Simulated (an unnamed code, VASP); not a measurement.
# Ge2Sb2Te5: VASP beside the unnamed code

```
Te Ge Sb
1.0
     4.24579    0.00000    0.00000
    -2.12290    3.67696    0.00000
     0.00000    0.00000   17.22984
Te Ge Sb
5 2 2
Cartesian
  0.0000 0.0000 0.0000
  2.1229 1.2257 3.3788
  0.0000 2.4513 7.1039
  2.1229 1.2257 10.1259
  0.0000 2.4513 13.8511
  0.0000 2.4513 1.7098
  2.1229 1.2257 15.5200
  0.0000 0.0000 5.3958
  0.0000 0.0000 11.8341
```

Alike in both runs: functional r2SCAN; dispersion rVV10; k mesh 10 × 10 × 2; occupations gaussian, width 0.03 eV; no spin polarisation.

The unnamed code relaxed the structure, and its values are those at the end. VASP's run is a single point on that final structure, the one shown.

|  | VASP | unnamed code |
| --- | --- | --- |
| version | VASP 6.6.1 | unnamed code |
| potentials or method | VASP PAW PBE potentials, release 64 (Te, Ge_d, Sb) | scalar-relativistic, plane waves, PAW |
| plane-wave cutoff (eV) | 520 | 500 |
| valence electrons in the cell | 68 | 138 |

The unnamed code gave:

| Item | Value |
| --- | --- |
| gap on the k mesh at the Fermi level (eV) | 0.32 |
| least direct gap on the mesh (eV) | 0.32 |
| pressure (GPa) | 0.0 |
| rms of the force components (eV/Å) | 0.001 |

Task: Which values does VASP return?

Result: gap on the k mesh at the Fermi level (eV): 0.32; least direct gap on the mesh (eV): 0.32; pressure (GPa): 0.1; rms of the force components (eV/Å): 0.014.

VASP's potentials were made for PBE, not for r2SCAN. VASP's potentials hold 68 valence electrons a cell and the unnamed code's 138, so a difference there can come from the potentials and not from the codes.

Neither program's run includes spin-orbit coupling.

How long it took:

- unnamed code: 77 s of wall time on 4 threads of an Intel Xeon 6975P-C (Granite Rapids), started by `dft run input.yaml --threads 4 --pin off --max-ram 8192MiB --backend cpu --events-out ev --progress --plain --runs-dir out`.

Each run was timed once on a host shared with other jobs, which can slow it. The unnamed code's time covers its whole relaxation, of 6 steps. The unnamed code was a development build.
